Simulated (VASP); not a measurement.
A run of VASP 6.6.1 is set up as follows.

The input INCAR:

```
PREC = Accurate
ENCUT = 520
EDIFF = 1E-6
ISMEAR = 0
SIGMA = 0.1
LREAL = Auto
LASPH = True
NELM = 80
ALGO = Normal
ISIF = 2
LWAVE = False
LCHARG = False
LDIPOL = True
IDIPOL = 3
DIPOL = 0.5 0.5 0.500
GGA = PE
IBRION = 2
NSW = 60
EDIFFG = -0.04
KPAR = 4
```

Contents of KPOINTS:

```
Automatic mesh
0
Gamma
  8 5 1
```

Contents of POSCAR:

```
SiC
1.0
    3.0759982100      0.0000000000      0.0000000000
    0.0000000000      5.0480000000      0.0000000000
    0.0000000000      0.0000000000     31.5435346190
Si C
10 10
Selective dynamics
Direct
    0.0000000000      0.0000000000      0.3170221765  F F F
    0.5000000000      0.5000000000      0.3451726145  F F F
    0.5000000000      0.0000000000      0.4014734811  F F F
    0.0000000000      0.5000000000      0.4296239191  F F F
    0.0000000000      0.0000000000      0.4859247857  F F F
    0.5000000000      0.5000000000      0.5140752143  T T T
    0.5000000000      0.0000000000      0.5703760809  T T T
    0.0000000000      0.5000000000      0.5985265189  T T T
    0.0000000000      0.0000000000      0.6548273855  T T T
    0.5000000000      0.5000000000      0.6829778235  T T T
    0.0000000000      0.6150000000      0.3170221765  F F F
    0.5000000000      0.1150000000      0.3451726145  F F F
    0.5000000000      0.6150000000      0.4014734811  F F F
    0.0000000000      0.1150000000      0.4296239191  F F F
    0.0000000000      0.6150000000      0.4859247857  F F F
    0.5000000000      0.1150000000      0.5140752143  T T T
    0.5000000000      0.6150000000      0.5703760809  T T T
    0.0000000000      0.1150000000      0.5985265189  T T T
    0.0000000000      0.6150000000      0.6548273855  T T T
    0.5000000000      0.1150000000      0.6829778235  T T T
```

Potentials or basis: VASP PAW PBE potentials, release 64 (Si, C).

Run with:

```console
$ cat potpaw_PBE.64/Si/POTCAR potpaw_PBE.64/C/POTCAR > POTCAR
$ mpirun -np 4 vasp_std > vasp.out
```

Question: What does it give for the energy gained by relaxing?

Answer: 40.0 meV/atom.

Question: What does it give for the band gap on the k mesh?

Answer: 0.55 eV (least direct gap 0.63 eV).

The path:
```tsv
step	energy change (eV)	largest force on free atoms (eV/Å)	pressure (GPa)
1	0.0000	3.0660	0.04
2	-0.6261	1.7256	0.59
3	-0.6394	1.4924	0.48
4	-0.7671	0.6409	0.75
5	-0.7704	0.5427	0.81
6	-0.7822	0.8130	0.75
7	-0.7884	0.4007	0.77
8	-0.7963	0.2252	0.79
9	-0.7968	0.1839	0.78
10	-0.7994	0.0904	0.79
11	-0.7994	0.0752	0.79
12	-0.8000	0.0511	0.79
13	-0.8000	0.0431	0.79
14	-0.8002	0.0342	0.79
```

Caveat: semilocal functionals underestimate gaps, and a narrow one can read as zero.

Cost: the PBE relaxation behind this (20 atoms in its input) took 23 min of wall time on 4 MPI ranks of Intel Xeon Platinum 8488C (Sapphire Rapids). The host was shared with other jobs, which can slow a run.
